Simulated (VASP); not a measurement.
Input of a VASP 6.6.1 run:

File INCAR:

```
ALGO = Normal
EDIFF = 1E-6
ENCUT = 500
GGA_COMPAT = F
ISIF = 2
ISMEAR = 0
LASPH = T
LCHARG = F
LREAL = F
LWAVE = F
NBANDS = 17
NELM = 120
PREC = Accurate
SIGMA = 0.1
```

KPOINTS

```
k-points
0
Gamma
  6 6 6
```

POSCAR

```
PbSe
1.0
    0.0000000000      3.0600000000      3.0600000000
    3.0600000000      0.0000000000      3.0600000000
    3.0600000000      3.0600000000      0.0000000000
Pb Se
1 1
Direct
    0.0000000000      0.0000000000      0.0000000000
    0.5000000000      0.5000000000      0.5000000000
```

Potentials or basis: VASP PAW LDA potentials, release 64 (Pb_d, Se).

Launch:

```console
$ cat potpaw_LDA.64/Pb_d/POTCAR potpaw_LDA.64/Se/POTCAR > POTCAR
$ mpirun -np 1 vasp_std > vasp.out
```

(1) What does it give for the pressure?

(2) Estimate the band gap on the k mesh.

Results:

(1) -2.1 GPa.

(2) 0.16 eV.

Caveat: spin-orbit coupling is left out, which moves the levels of the heavy elements.

The LDA single point behind this (2 atoms in its input) took 20 s of wall time on one MPI rank of Intel Xeon 8481C. The host was shared with other jobs, which can slow a run.
